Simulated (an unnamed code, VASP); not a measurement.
**Two plane-wave programs on Li**

File INCAR:

```
PREC = Accurate
ENCUT = 750
EDIFF = 1E-6
ISMEAR = -1
SIGMA = 0.05
LREAL = False
LASPH = True
NELM = 120
ALGO = Normal
ISIF = 2
LWAVE = False
LCHARG = True
GGA = PE
LELF = True
LVHAR = True
NBANDS = 8
GGA_COMPAT = False
```

File KPOINTS:

```
regular mesh
0
Gamma
  9 9 9
```

POSCAR

```
Li
1.0
   -1.7721965000      1.7721965000      1.7546500000
    1.7721965000     -1.7721965000      1.7546500000
    1.7721965000      1.7721965000     -1.7546500000
Li
1
Direct
    0.0000000000      0.0000000000      0.0000000000
```

Contents of input.yaml:

```yaml
crystal:
  lattice:
    - [-1.7721965, 1.7721965, 1.75465]
    - [1.7721965, -1.7721965, 1.75465]
    - [1.7721965, 1.7721965, -1.75465]
  atoms:
    - { symbol: Li, position: [0.0, 0.0, 0.0] }
hamiltonian:
  xc: pbe
  pseudopotentials: { kind: paw }
kpoints:
  mp_grid: { grid: [9, 9, 9] }
  band_path:
    path:
      - [[0.0, 0.0, 0.0], [0.0, 0.0, 0.5], [-0.5, 0.5, 0.5], [0.0, 0.0, 0.0], [0.4950740124, 0.4950740124, -0.4950740124], [0.25, 0.25, 0.25], [0.0, 0.5, 0.0], [-0.4950740124, 0.5049259876, 0.4950740124], [-0.5, 0.5, 0.5]]
      - [[0.0, 0.0, 0.5], [0.25, 0.25, 0.25]]
    npoints: 14
scf:
  occupations: { method: fermi_dirac, width: 0.05 }
  n_extra_bands: 6
output:
  forces: true
  stress: true
  eigenvalues: true
  fatbands: true
```

Alike in both runs: functional PBE; k mesh 9 × 9 × 9; occupations fermi-dirac, width 0.05 eV; no spin polarisation.

|  | VASP | unnamed code |
| --- | --- | --- |
| version | VASP 6.6.1 | unnamed code |
| potentials or method | VASP PAW PBE potentials, release 64 (Li_sv) | unnamed-code PAW |
| plane-wave cutoff (eV) | 750 | 420 |
| valence electrons in the cell | 3 | 3 |
| task | single point | band structure |

```tsv
	VASP	unnamed code	unnamed code less VASP
gap on the k mesh at the Fermi level (eV)	none	none	-
pressure (GPa)	-1.1	-1.0	+0.11
traceless stress, the component that is largest in VASP (GPa)	-0.10	-0.10	0.000
```

A gap of «none» marks a metal or a gap that the smearing closes.

Run times:

|  | VASP | unnamed code |
| --- | --- | --- |
| wall time | not given | 1 s |
| run on | 1 core | 2 threads |
| processor | Intel Xeon 8259CL | Arm Neoverse V1 |
| launch command | `mpirun -np 1 vasp_std > vasp.out` | `dft run input.yaml --threads 2 --pin off --max-ram 5632MiB --backend cpu --events-out ev --progress --plain --runs-dir out` |

Each run was timed once on a host shared with other jobs, which can slow it. A time includes anything else that the run computed. The unnamed code was a development build. These times show the scale of the cost.
